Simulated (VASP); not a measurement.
Runs of VASP 6.6.1 on SnO. The structure is that of space group P4/nmm (No. 129), or close to it. The cells are those of the table. 

```csv
cell,gap on the mesh (eV),pressure (GPa),largest force (eV/Å)
"a = 3.802, b = 3.802, c = 9.922 Å, 8 atoms",(b),4.2,0.56
"a = 3.802, b = 3.802, c = 9.372 Å, 8 atoms",none,5.0,0.41
"a = 3.802, b = 3.802, c = 11.172 Å, 8 atoms",(a),3.6,0.71
"a = 3.802, b = 3.802, c = 9.522 Å, 8 atoms",none,4.7,0.42
```

Alike in all rows: task single point; level PBE; potentials or basis VASP PAW PBE potentials, release 64 (Sn_d, O); no spin polarisation; k mesh 12 × 12 × 5; cutoff (eV) 520; smearing gaussian 0.15 eV.

Q: Fill in the values left out.

A: (a) 0.81; (b) 0.21.

Caveats: the cell stands under pressure; spin-orbit coupling is left out, which moves the levels of the heavy elements; semilocal functionals underestimate gaps, and a narrow one can read as zero (at least some runs).

A k mesh can miss the band edges, and the runs leave out spin-orbit coupling on Sn.

A gap of «none» marks levels without a gap at the run's occupations.

Cost: 4 timed runs behind this (PBE single point; inputs of 8 atoms) needed 10 to 20 min of wall time each, on one MPI rank of Intel Xeon (Emerald Rapids) or Intel Xeon 8259CL. Launch command: `mpirun -np 1 vasp_std > vasp.out`. The hosts were shared with other jobs, which can slow a run.
